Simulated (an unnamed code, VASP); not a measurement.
**Two plane-wave programs on In6Te**

```xyz
7
Lattice="5.9152 0.0000 0.0000 -2.9576 5.1227 0.0000 0.0000 0.0000 5.0123" Properties=species:S:1:pos:R:3 pbc="T T T"
In   -0.9867    1.7090    2.5061
In    1.9709    3.4137    2.5061
In    1.9734    0.0000    2.5061
In   -1.9709    3.4137    2.5061
In    0.9867    1.7090    2.5061
In    3.9418    0.0000    2.5061
Te    0.0000    0.0000    0.0000
```

Change from the starting cell: species swapped into the LiC6 type (P6/mmm, No. 191).

Alike in both runs: task relaxation of cell and atoms; functional PBE; k mesh 3 × 3 × 4; occupations gaussian, width 0.1 eV; no spin polarisation.

```csv
,VASP,unnamed code
version,VASP 6.6.1,unnamed code
potentials or method,"VASP PAW PBE potentials, release 64 (In_d, Te), cutoff 600 eV","scalar-relativistic, plane waves, PAW"
valence electrons in the cell,84,94
```

|  | VASP | unnamed code | unnamed code less VASP |
| --- | --- | --- | --- |
| gap on the k mesh at the Fermi level, each at its own relaxed structure (eV) | none | none | - |
| relaxed volume (Å³/atom) | 33.63 | 33.79 | +0.162 |
| relaxed length of the cell vector where the two differ most in proportion (Å) | 9.314 | 9.336 | +0.0224 |

A gap of «none» marks a metal or a gap that the smearing closes. VASP's potentials hold 84 valence electrons a cell and the unnamed code's 94, so a difference there can come from the potentials and not from the codes.

The k mesh is coarse, so the values compare programs but aren't converged. Spin-orbit coupling is off throughout. Noted on VASP's run: the volume moved by over 15 %.

How long it took:

|  | VASP | unnamed code |
| --- | --- | --- |
| wall time | not given | 154 s |
| run on | 1 core | 1 thread |
| processor | Intel Xeon 6975P-C (Granite Rapids) | AMD EPYC 7B13 (Zen 3) |
| launch command | `mpirun -np 1 vasp_std > vasp.out` | `dft run input.yaml --threads 1 --pin off --max-ram 2560MiB --backend cpu --events-out ev --progress --plain --runs-dir out` |

Each run was timed once on a host shared with other jobs, which can slow it. The unnamed code's time covers its whole relaxation, of 29 steps. The unnamed code was a development build.
